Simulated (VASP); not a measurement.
# In5GaAs6 (P-4m2) in VASP: notebook

The runs below take In5GaAs6 through single point, with PBE.

Program: VASP 6.6.1. These are calculated values, not measurements. Logs are shortened: lines on timing, memory, paths and dates and some standing lists are left out, and cuts for length are marked.

## Step 1: The cell of the first run

It takes space group P-4m2 (No. 115, tetragonal). Conventional cell: a = 4.360 Å, b = 4.360 Å, c = 18.162 Å, α = 90.00°, β = 90.00°, γ = 90.00°. In (site symmetry 2mm) has 4 As at 2.67 to 2.68 Å within 3.5 Å. Within 3.5 Å of In (site symmetry 2mm) lie 4 As at 2.67 Å. Within 3.5 Å of In (site symmetry -4m2) lie 4 As at 2.67 Å. Ga (site symmetry -4m2) has 4 As at 2.56 Å within 3.4 Å. Within 3.5 Å of As (site symmetry 2mm) lie 4 In at 2.67 Å. Within 3.5 Å of As (site symmetry 2mm) lie 4 In at 2.67 Å. Within 3.4 Å of As (site symmetry 2mm) lie 2 Ga at 2.56 Å and 2 In at 2.68 Å.

## Step 2: Single point, PBE

File INCAR:

```
SYSTEM = In5GaAs6
PREC = Accurate
ENCUT = 520
EDIFF = 1E-7
ISMEAR = 0
SIGMA = 0.1
LREAL = .False.
LASPH = .True.
NELM = 100
ALGO = Normal
ISIF = 2
LWAVE = .False.
LCHARG = .False.
GGA = PE
NBANDS = 66
```

File KPOINTS:

```
Automatic mesh
0
Gamma
  4 4 1
  0 0 0
```

File POSCAR:

```
In5GaAs6
1.0
    4.3595041723      0.0000000000      0.0000000000
    0.0000000000      4.3595041723      0.0000000000
    0.0000000000      0.0000000000     18.1624012708
In Ga As
5 1 6
Direct
    0.0000000000      0.0000000000      0.6592552793
    0.5000000000      0.5000000000      0.8295896760
    0.0000000000      0.0000000000      0.0000000000
    0.5000000000      0.5000000000      0.1704103240
    0.0000000000      0.0000000000      0.3407447207
    0.5000000000      0.5000000000      0.5000000000
    0.5000000000      0.0000000000      0.9147841910
    0.0000000000      0.5000000000      0.0852158090
    0.5000000000      0.0000000000      0.2556068928
    0.0000000000      0.5000000000      0.4264400036
    0.5000000000      0.0000000000      0.5735599964
    0.0000000000      0.5000000000      0.7443931072
```

Potentials or basis: VASP PAW PBE potentials, release 64 (In_d, Ga_d, As).

On the command line:

```bash
> cat potpaw_PBE.64/In_d/POTCAR potpaw_PBE.64/Ga_d/POTCAR potpaw_PBE.64/As/POTCAR > POTCAR
> mpirun -np 1 vasp_std > vasp.out
```

OUTCAR:

```text
SYSTEM = In5GaAs6
   PREC = Accurate
   ENCUT = 520
   EDIFF = 1E-7
   ISMEAR = 0
   LREAL = .False.
   LASPH = .True.
   NELM = 100
   ISIF = 2
   GGA = PE

 ion  position               nearest neighbor table
   1  0.000  0.000  0.659-  12 2.67  12 2.67  11 2.68  11 2.68
   2  0.500  0.500  0.830-   7 2.67   7 2.67  12 2.67  12 2.67
   3  0.000  0.000  0.000-   7 2.67   8 2.67   8 2.67   7 2.67
   4  0.500  0.500  0.170-   8 2.67   8 2.67   9 2.67   9 2.67
   5  0.000  0.000  0.341-   9 2.67   9 2.67  10 2.68  10 2.68
   6  0.500  0.500  0.500-  10 2.56  11 2.56  11 2.56  10 2.56
   7  0.500  0.000  0.915-   2 2.67   2 2.67   3 2.67   3 2.67
   8  0.000  0.500  0.085-   4 2.67   4 2.67   3 2.67   3 2.67
   9  0.500  0.000  0.256-   5 2.67   5 2.67   4 2.67   4 2.67
  10  0.000  0.500  0.426-   6 2.56   6 2.56   5 2.68   5 2.68
  11  0.500  0.000  0.574-   6 2.56   6 2.56   1 2.68   1 2.68
  12  0.000  0.500  0.744-   1 2.67   1 2.67   2 2.67   2 2.67

  LATTYP: Found a simple tetragonal cell.
 ALAT       =     4.3595041723
 C/A-ratio  =     4.1661621489

  Lattice vectors:

 A1 = (   4.3595041723,   0.0000000000,   0.0000000000)
 A2 = (   0.0000000000,   4.3595041723,   0.0000000000)
 A3 = (   0.0000000000,   0.0000000000,  18.1624012708)

Analysis of symmetry for initial positions (statically):
=====================================================================
 Subroutine PRICEL returns:
 Original cell was already a primitive cell.

 Routine SETGRP: Setting up the symmetry group for a
 simple tetragonal supercell.

 Subroutine GETGRP returns: Found  8 space group operations
 (whereof  8 operations were pure point group operations)
 out of a pool of 16 trial point group operations.

The static configuration has the point symmetry D_2d.

Analysis of symmetry for dynamics (positions and initial velocities):
=====================================================================
 Subroutine PRICEL returns:
 Original cell was already a primitive cell.

 Routine SETGRP: Setting up the symmetry group for a
 simple tetragonal supercell.

 Subroutine GETGRP returns: Found  8 space group operations
 (whereof  8 operations were pure point group operations)
 out of a pool of 16 trial point group operations.

The dynamic configuration has the point symmetry D_2d.

 Subroutine INISYM returns: Found  8 space group operations
 (whereof  8 operations are pure point group operations),
 and found     1 'primitive' translations

----------------------------------------------------------------------------------------

                                     Primitive cell

  volume of cell :     345.1815

  direct lattice vectors                    reciprocal lattice vectors
     4.359504172  0.000000000  0.000000000     0.229383884  0.000000000  0.000000000
     0.000000000  4.359504172  0.000000000     0.000000000  0.229383884  0.000000000
     0.000000000  0.000000000 18.162401271     0.000000000  0.000000000  0.055058799

  length of vectors
     4.359504172  4.359504172 18.162401271     0.229383884  0.229383884  0.055058799

  position of ions in fractional coordinates (direct lattice)
     0.000000000  0.000000000  0.659255279
     0.500000000  0.500000000  0.829589676
     0.000000000  0.000000000  0.000000000
     0.500000000  0.500000000  0.170410324
     0.000000000  0.000000000  0.340744721
     0.500000000  0.500000000  0.500000000
     0.500000000  0.000000000  0.914784191
     0.000000000  0.500000000  0.085215809
     0.500000000  0.000000000  0.255606893
     0.000000000  0.500000000  0.426440004
     0.500000000  0.000000000  0.573559996
     0.000000000  0.500000000  0.744393107

  ion indices of the primitive-cell ions
   primitive index   ion index
                 1           1
                 2           2
                 3           3
                 4           4
                 5           5
                 6           6
                 7           7
                 8           8
                 9           9
                10          10
                11          11
                12          12

----------------------------------------------------------------------------------------

 KPOINTS: Automatic mesh

Automatic generation of k-mesh.
 Grid dimensions read from file:
 generate k-points for:    4    4    1

 Generating k-lattice:

  Cartesian coordinates                     Fractional coordinates (reciprocal lattice)
     0.057345971  0.000000000  0.000000000     0.250000000  0.000000000  0.000000000
     0.000000000  0.057345971  0.000000000     0.000000000  0.250000000  0.000000000
     0.000000000  0.000000000  0.055058799     0.000000000  0.000000000  1.000000000

  Length of vectors
     0.057345971  0.057345971  0.055058799

  Shift w.r.t. Gamma in fractional coordinates (k-lattice)
     0.000000000  0.000000000  0.000000000

 Subroutine IBZKPT returns following result:
 ===========================================

 Found      6 irreducible k-points:

 Following reciprocal coordinates:
            Coordinates               Weight
  0.000000  0.000000  0.000000      1.000000
  0.250000  0.000000  0.000000      4.000000
  0.500000  0.000000  0.000000      2.000000
  0.250000  0.250000  0.000000      4.000000
  0.500000  0.250000  0.000000      4.000000
  0.500000  0.500000  0.000000      1.000000
   k-points           NKPTS =      6   k-points in BZ     NKDIM =      6   number of bands    NBANDS=     66
   number of dos      NEDOS =    301   number of ions     NIONS =     12
   total plane-waves  NPLWV = 143360
   dimension x,y,z NGX =    32 NGY =   32 NGZ =  140
   dimension x,y,z NGXF=    64 NGYF=   64 NGZF=  280
   ions per type =               5   1   6
   NGX,Y,Z   is equivalent  to a cutoff of  12.20, 12.20, 12.81 a.u.
   NGXF,Y,Z  is equivalent  to a cutoff of  24.41, 24.41, 25.63 a.u.
 SYSTEM =  In5GaAs6
   PREC   = accura    normal or accurate (medium, high low for compatibility)
   ISTART =      0    job   : 0-new  1-cont  2-samecut
   ICHARG =      2    charge: 1-file 2-atom 10-const
   ISPIN  =      1    spin polarized calculation?
   LNONCOLLINEAR =      F non collinear calculations
   LSORBIT =      F    spin-orbit coupling
   LASPH  =      T    aspherical Exc in radial PAW
   ENCUT  =  520.0 eV  38.22 Ry    6.18 a.u.   8.11  8.11 33.77*2*pi/ulx,y,z
   NELM   =    100;   NELMIN=  2; NELMDL= -5     # of ELM steps
   EDIFF  = 0.1E-06   stopping-criterion for ELM
   LREAL  =      F    real-space projection
   EDIFFG = 0.1E-05   stopping-criterion for IOM
   NSW    =      0    number of steps for IOM
   IBRION =     -1    ionic relax: 0-MD 1-quasi-New 2-CG
   NFREE  =      0    steps in history (QN), initial steepest desc. (CG)
   ISIF   =      2    stress and relaxation
   ISYM   =      2    0-nonsym 1-usesym 2-fastsym
   POTIM  = 0.5000    time-step for ionic-motion
   TEBEG  =    0.0;   TEEND  =   0.0 temperature during run
   PSTRESS=    0.0 pullay stress
   NELECT =     108.0000    total number of electrons
   NUPDOWN=      -1.0000    fix difference up-down
   EMIN   =  10.00;   EMAX   =-10.00  energy-range for DOS
   EFERMI =   0.00;   METHOD = LEGACY
   ISMEAR =     0;   SIGMA  =   0.10  broadening in eV -4-tet -1-fermi 0-gaus
   EFERMI_NEDOS =   21; number of points for ismear=-14 and -15
   IALGO  =     38    algorithm
   IMIX   =      4    mixing-type and parameters
     AMIX     =   0.40;   BMIX     =  1.00
     AMIX_MAG =   1.60;   BMIX_MAG =  1.00
  volume/ion in A,a.u.               =      28.77       194.12
  Fermi-wavevector in a.u.,A,eV,Ry     =   1.111391  2.100225 16.805784  1.235190
  Thomas-Fermi vector in A             =   2.247954
   LORBIT       =      0    0 simple, 1 ext, 2 COOP (PROOUT), +10 PAW based schemes
   GGA     = PE    functional components
   LHFCALC =     F    Hartree Fock is set to
   AEXX    =    0.0000 exact exchange contribution
   IVDW    =     0    specifies the selected vdW correction
   LEPSILON=     F    determine dielectric tensor
   LRPA    =     F    only Hartree local field effects (RPA)
 non-spin polarized calculation
 Gauss-broadening in eV      SIGMA  =   0.10
  energy-cutoff  :      520.00
  volume of cell :      345.18
 maximum number of plane-waves:      9408
   NGX = 17   NGY = 17   NGZ = 67

 number of electron     107.9999978 magnetization

 Free energy of the ion-electron system (eV)
  ---------------------------------------------------
  ext. energy  EPLUGINS =         0.00000000
  ---------------------------------------------------
  free energy    TOTEN  =       -46.49957036 eV

  energy without entropy =      -46.49005612  energy(sigma->0) =      -46.49481324

 E-fermi :   3.7861     XC(G=0):  -8.8551

 val. band max:        3.7717689984   @ k =   0.0000   0.0000   0.0000
 cond. band min:       4.7349181177   @ k =   0.5000   0.0000   0.0000
 fundamental gap:      0.9631491193
 Fermi energy:         3.7861255793

 k-point     1 :       0.0000    0.0000    0.0000
  band No.  band energies     occupation
      1     -10.9901      2.00000
      2     -10.9595      2.00000
      3     -10.9595      2.00000
      4     -10.9425      2.00000
      5     -10.8905      2.00000
      6     -10.6530      2.00000
[... 58 lines left out ...]
     65       6.6990      0.00000
     66       7.6094      0.00000

 k-point     2 :       0.2500    0.0000    0.0000
  band No.  band energies     occupation
      1     -10.9891      2.00000
      2     -10.9648      2.00000
      3     -10.9590      2.00000
      4     -10.9379      2.00000
      5     -10.8929      2.00000
      6     -10.6387      2.00000
[... 265 lines left out ...]
     65       8.1003      0.00000
     66       8.1301      0.00000

 k-point     6 :       0.5000    0.5000    0.0000
  band No.  band energies     occupation
      1     -10.9944      2.00000
      2     -10.9944      2.00000
      3     -10.9324      2.00000
      4     -10.9263      2.00000
      5     -10.9005      2.00000
      6     -10.6603      2.00000
[... 58 lines left out ...]
     65       7.1964      0.00000
     66       7.2072      0.00000

------------------------ aborting loop because EDIFF is reached ----------------------------------------

  FORCE on cell =-STRESS in cart. coord.  units (eV):
  Direction    XX          YY          ZZ          XY          YZ          ZX
  --------------------------------------------------------------------------------------
  -------------------------------------------------------------------------------------
  Total       -0.0509260     -0.0509260     -0.0287687      0.0000000      0.0000000      0.0000000
  in kB       -0.2363756     -0.2363756     -0.1335314      0.0000000      0.0000000      0.0000000
  external PRESSURE =      -0.2020942 kB  Pullay stress =       0.0000000 kB

 VOLUME and BASIS-vectors are now :
 -----------------------------------------------------------------------------
  energy-cutoff  :      520.00
  volume of cell :      345.18
      direct lattice vectors                 reciprocal lattice vectors
     4.359504172  0.000000000  0.000000000     0.229383884  0.000000000  0.000000000
     0.000000000  4.359504172  0.000000000     0.000000000  0.229383884  0.000000000
     0.000000000  0.000000000 18.162401271     0.000000000  0.000000000  0.055058799

 POSITION                                       TOTAL-FORCE (eV/Angst)
 -----------------------------------------------------------------------------------
      0.00000      0.00000     11.97366        -0.000000      0.000000     -0.007714
      2.17975      2.17975     15.06734         0.000000     -0.000000     -0.000966
      0.00000      0.00000      0.00000        -0.000000      0.000000     -0.000000
      2.17975      2.17975      3.09506         0.000000     -0.000000      0.000966
      0.00000      0.00000      6.18874         0.000000      0.000000      0.007714
      2.17975      2.17975      9.08120         0.000000     -0.000000     -0.000000
      2.17975      0.00000     16.61468         0.000000      0.000000      0.000581
      0.00000      2.17975      1.54772         0.000000      0.000000     -0.000581
      2.17975      0.00000      4.64243         0.000000      0.000000     -0.000610
      0.00000      2.17975      7.74517         0.000000      0.000000      0.024949
      2.17975      0.00000     10.41723         0.000000      0.000000     -0.024949
      0.00000      2.17975     13.51997         0.000000      0.000000      0.000610
 -----------------------------------------------------------------------------------
    total drift:                                0.000000     -0.000000      0.000000

  FREE ENERGIE OF THE ION-ELECTRON SYSTEM (eV)
  ---------------------------------------------------
  free  energy   TOTEN  =       -46.4995703622 eV

  energy  without entropy=      -46.4900561239  energy(sigma->0) =      -46.49481324
```

Wall time 6.1 min (1 thread of Intel Xeon 8259CL, shared host); peak memory 0.42 GiB.

What came out:

```
Free energy            : -46.4996 eV
Pressure               : 0.0 GPa
Largest force          : 0.025 eV/Å
Band gap on the k mesh : 0.02 eV
```

Forces in eV/Å, atoms in the order of the input:
```
In   0.000  0.000 -0.008
In   0.000  0.000 -0.001
In   0.000  0.000  0.000
In   0.000  0.000  0.001
In   0.000  0.000  0.008
Ga   0.000  0.000  0.000
As   0.000  0.000  0.001
As   0.000  0.000 -0.001
As   0.000  0.000 -0.001
As   0.000  0.000  0.025
As   0.000  0.000 -0.025
As   0.000  0.000  0.001
```

Levels at points of the mesh, in eV from the valence-band top:
```csv
k point,band 52,band 53,band 54,band 55,band 56,band 57
"(0.00, 0.00, 0.00)",-0.52,0.00,0.00,0.02,1.41,1.50
"(0.50, 0.00, 0.00)",-0.89,-0.88,-0.88,0.99,1.38,1.40
"(0.50, 0.50, 0.00)",-2.11,-2.11,-2.04,1.68,1.68,2.00
```

Caveat: the smearing spreads over this small gap; semilocal functionals underestimate gaps, and a narrow one can read as zero; spin-orbit coupling is left out, which moves the levels of the heavy elements.

## Step 3: Single point, PBE

This run uses another cell than the first one, of 24.11 Å³/atom.

File INCAR:

```
PREC = Accurate
ENCUT = 520
EDIFF = 1E-7
ISMEAR = 0
SIGMA = 0.1
LREAL = False
LASPH = True
NELM = 60
ALGO = Normal
ISIF = 2
LWAVE = False
LCHARG = False
GGA = PE
NBANDS = 66
```

File KPOINTS:

```
Automatic mesh
0
Gamma
  4 4 1
```

File POSCAR:

```
In5GaAs6
1.0
    4.0854681200      0.0000000000      0.0000000000
    0.0000000000      4.0854681200      0.0000000000
    0.0000000000      0.0000000000     17.3331732800
In Ga As
5 1 6
Direct
    0.0000000000      0.0000000000      0.6666666700
    0.5000000000      0.5000000000      0.8333333300
    0.0000000000      0.0000000000      0.0000000000
    0.5000000000      0.5000000000      0.1666666700
    0.0000000000      0.0000000000      0.3333333300
    0.5000000000      0.5000000000      0.5000000000
    0.5000000000      0.0000000000      0.9166666700
    0.0000000000      0.5000000000      0.0833333300
    0.5000000000      0.0000000000      0.2500000000
    0.0000000000      0.5000000000      0.4166666700
    0.5000000000      0.0000000000      0.5833333300
    0.0000000000      0.5000000000      0.7500000000
```

Potentials or basis: VASP PAW PBE potentials, release 64 (In_d, Ga_d, As).

On the command line:

```bash
> cat potpaw_PBE.64/In_d/POTCAR potpaw_PBE.64/Ga_d/POTCAR potpaw_PBE.64/As/POTCAR > POTCAR
> mpirun -np 1 vasp_std > vasp.out
```

Run time: 6.9 min. Hardware: 1 thread of Intel Xeon 8259CL, shared host; peak memory 0.4 GiB.

The run converged. Its results:

- Free energy: -44.2306 eV
- Pressure: 13.5 GPa
- Largest force: 1.610 eV/Å
- Band gap on the k mesh: 0.40 eV

Forces on the atoms (eV/Å):
```
In   0.000  0.000 -0.107
In   0.000  0.000  0.000
In   0.000  0.000  0.000
In   0.000  0.000  0.000
In   0.000  0.000  0.107
Ga   0.000  0.000  0.000
As   0.000  0.000  0.000
As   0.000  0.000  0.000
As   0.000  0.000 -0.001
As   0.000  0.000  1.610
As   0.000  0.000 -1.610
As   0.000  0.000  0.001
```

Stress tensor (GPa, compression positive):
```
13.81  0.00  0.00
 0.00 13.81  0.00
 0.00  0.00 12.84
```

Levels at points of the mesh, in eV from the valence-band top:
```csv
k point,band 51,band 52,band 53,band 54,band 55,band 56,band 57,band 58
"(0.00, 0.00, 0.00)",-0.99,-0.01,0.00,0.00,0.40,1.32,1.60,1.65
"(0.50, 0.00, 0.00)",-1.24,-1.22,-1.21,-1.13,1.38,1.82,1.85,1.91
"(0.50, 0.50, 0.00)",-2.79,-2.78,-2.78,-2.75,1.32,1.32,1.78,2.07
```

Caveat: the cell stands under pressure; semilocal functionals underestimate gaps, and a narrow one can read as zero; spin-orbit coupling is left out, which moves the levels of the heavy elements; forces of over 1 eV/Å act on the atoms, so gaps and moduli don't describe the material at rest.

The gap in the log of VASP goes by the Fermi energy; the results here count the filled bands.